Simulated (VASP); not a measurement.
Set up this calculation in VASP 6.6.1, as the native input.

```yaml
Task: single point
Functional: PBEsol
Potentials_or_basis: VASP PAW PBE potentials, release 64 (Mn_pv, O)
Cutoff: 600 eV
k_mesh: 7 × 7 × 7
Occupations: gaussian, width 0.05 eV
Spin: no spin polarisation
Hubbard_terms: Mn d U = 8.0 eV
Dipole_correction: no
Further_INCAR_settings: ALGO = Normal; EDIFF = 1e-06; NBANDS = 27
```

The structure of MnO lies in POSCAR:

```
MnO
1.0
    0.0000000000      2.2220003300      2.2220003300
    4.4440006600      2.2220003300      2.2220003300
    4.4440006600      4.4440006600      0.0000000000
Mn O
2 2
Direct
    0.0000000000      0.0000000000      0.0000000000
    0.0000000000      0.0000000000      0.5000000000
    0.5000000000      0.5000000000      0.0000000000
    0.5000000000      0.5000000000      0.5000000000
```

These files were run (other wordings do the same):

INCAR

```
PREC = Accurate
ENCUT = 600
EDIFF = 1E-6
ISMEAR = 0
SIGMA = 0.05
LREAL = F
LASPH = T
NELM = 200
ALGO = Normal
ISIF = 2
LWAVE = F
LCHARG = T
LMAXMIX = 4
LDAU = T
LDAUTYPE = 2
LDAUL = 2 -1
LDAUU = 8 0
LDAUJ = 0 0
LDAUPRINT = 1
GGA = PS
LELF = T
LVHAR = T
NBANDS = 27
GGA_COMPAT = F
```

KPOINTS

```
regular mesh
0
Gamma
  7 7 7
```

Potentials or basis: VASP PAW PBE potentials, release 64 (Mn_pv, O).

Command:

```console
$ cat potpaw_PBE.64/Mn_pv/POTCAR potpaw_PBE.64/O/POTCAR > POTCAR
$ mpirun -np 1 vasp_std > vasp.out
```

Results of the run:

```
Pressure               : -26.8 GPa
Band gap on the k mesh : zero (bands 19 and 20 overlap by 0.18 eV)
```

Caveat: the cell stands under tension; the PAW data sets were made with another functional, which shifts forces and pressure a little; the run has no spin polarisation; U without spin polarisation on a metal has little footing.

Wall time 4.3 min on 1 thread of Intel Xeon 8259CL (shared host), peak memory 0.26 GiB.
